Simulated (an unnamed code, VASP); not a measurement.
## Ge: VASP beside the unnamed code

POSCAR

```
Ge
1.0
    3.0254683394      0.0000000000      0.0000000000
   -1.5127341697      2.6201324403      0.0000000000
    0.0000000000      0.0000000000      9.5091912612
Ge
4
Direct
    1.0000000000      0.0000000000      1.0000000000
    1.0000000000      0.0000000000      0.5000000000
    0.3333333333      0.6666666667      0.2500000000
    0.6666666667      0.3333333333      0.7500000000
```

Contents of INCAR.step1:

```
PREC = Accurate ; ENCUT = 520
ISMEAR = -1 ; SIGMA = 0.1
LREAL = F ; LASPH = T
NELM = 60 ; NBANDS = 36
GGA = PE ; ALGO = Normal
EDIFF = 1E-4 ; LWAVE = T
LCHARG = F
```

Contents of INCAR.step2:

```
PREC = Accurate ; ENCUT = 520
EDIFF = 1E-7 ; ISMEAR = -1
SIGMA = 0.1 ; LREAL = F
LASPH = T ; NELM = 60
ALGO = Normal ; ISIF = 2
LWAVE = F ; LCHARG = F
METAGGA = R2SCAN ; LMIXTAU = T
NBANDS = 36 ; ISTART = 1
```

File KPOINTS:

```
regular mesh
0
Gamma
  13 13 4
```

Input for the unnamed code:

```yaml
crystal:
  lattice:
    - [3.0254683394, 0.0, 0.0]
    - [-1.5127341697, 2.6201324403, 0.0]
    - [0.0, 0.0, 9.5091912612]
  atoms:
    - { symbol: Ge, position: [1.0, 0.0, 1.0] }
    - { symbol: Ge, position: [1.0, 0.0, 0.5] }
    - { symbol: Ge, position: [0.3333333333, 0.6666666667, 0.25] }
    - { symbol: Ge, position: [0.6666666667, 0.3333333333, 0.75] }
hamiltonian:
  xc: r2scan
  pseudopotentials:
    kind: paw
    paw:
      Ge: "pseudopotentials/Ge.paw"
basis:
  ecutwfc: 500
  fft_grid_basis: typed
kpoints:
  mp_grid: { grid: [13, 13, 4], shift: [0, 0, 0] }
magnetization:
  spin_polarized: false
scf:
  occupations: { method: fermi_dirac, width: 0.1 }
  lower_state_search: "off"
output:
  stress: true
  write_density: true
  write_potential: true
  elf: true
  volumetric_format: npy
```

Alike in both runs: task single point; functional r2SCAN; k mesh 13 × 13 × 4; occupations fermi-dirac, width 0.1 eV; no spin polarisation.

```csv
,VASP,unnamed code
version,VASP 6.6.1,unnamed code
potentials or method,"VASP PAW PBE potentials, release 64 (Ge_d)","plane waves (500 eV) with PAW, scalar-relativistic"
plane-wave cutoff (eV),520,500
valence electrons in the cell,56,56
```

VASP gave:

* pressure (GPa): 0.1
* traceless stress, the component that is largest in VASP (GPa): 1.51

**Question.** Estimate the unnamed code's values.

**Answer.** Pressure (GPa): 0.2; traceless stress, the component that is largest in VASP (GPa): 1.51.

VASP's potentials were made for PBE, not for r2SCAN. The functional is the same, so the differences come from potentials, cutoffs and numerics.

Run times:

|  | VASP | unnamed code |
| --- | --- | --- |
| wall time | not given | 32 s |
| run on | 1 core | 1 thread |
| processor | Intel Xeon 6975P-C (Granite Rapids) | Intel Xeon Platinum 8259CL (Skylake/Cascade Lake) |
| launch command | `mpirun -np 1 vasp_std > vasp.out` | `dft run input.yaml --threads 1 --pin off --max-ram 3584MiB --backend cpu --events-out ev --progress --plain --runs-dir out` |

Each run was timed once on a host shared with other jobs, which can slow it. A run may also have computed things that aren't shown. The unnamed code was a development build. These times show the scale of the cost.
